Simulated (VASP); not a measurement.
Write the native input for VASP 6.6.1 that does the following.

```
Task                   : single point
Functional             : PBE
Potentials or basis    : VASP PAW PBE potentials, release 64 (Nd_3, Be, Cl), 4f in core
Cutoff                 : 600 eV
k mesh                 : 10 × 10 × 6
Occupations            : gaussian, width 0.1 eV
Spin                   : no spin polarisation
Dipole correction      : no
Further INCAR settings : ALGO = Normal; EDIFF = 1e-06; NBANDS = 24
```

The structure of Nd2BeCl lies in POSCAR:

```
Nd2BeCl
1.0
    3.4254627785      0.0000000000      0.0000000000
    0.0000000000      3.4254627785      0.0000000000
    0.0000000000      0.0000000000      8.0009220356
Nd Be Cl
2 1 1
Direct
    0.0000000000      0.0000000000      0.7197461085
    0.0000000000      0.0000000000      0.2802538915
    0.5000000000      0.5000000000      0.5000000000
    0.5000000000      0.5000000000      0.0000000000
```

The cell was generated, and may not be a known phase.

The input as run:

INCAR

```
PREC = Accurate
ENCUT = 600
EDIFF = 1E-6
ISMEAR = 0
SIGMA = 0.1
LREAL = False
LASPH = True
NELM = 200
ALGO = Normal
ISIF = 2
LWAVE = False
LCHARG = False
GGA = PE
NBANDS = 24
GGA_COMPAT = False
LMAXMIX = 6
```

KPOINTS

```
regular mesh
0
Gamma
  10 10 6
```

Potentials or basis: VASP PAW PBE potentials, release 64 (Nd_3, Be, Cl), 4f in core.

Command:

```console
$ cat potpaw_PBE.64/Nd_3/POTCAR potpaw_PBE.64/Be/POTCAR potpaw_PBE.64/Cl/POTCAR > POTCAR
$ mpirun -np 1 vasp_std > vasp.out
```

Results of the run:

* Pressure: 0.1 GPa
* Largest force: 0.019 eV/Å
* Band gap on the k mesh: zero (an odd number of electrons rules out a gap without spin polarisation)

Caveat: spin-orbit coupling is left out, which moves the levels of the heavy elements; the 4f electrons are frozen in the core, so they carry no moment and show no levels; the run has no spin polarisation.

It took 5.7 min on 1 thread of AMD EPYC 7R43 64-Core Processor (Zen 3), on a shared host, peak memory 0.32 GiB.
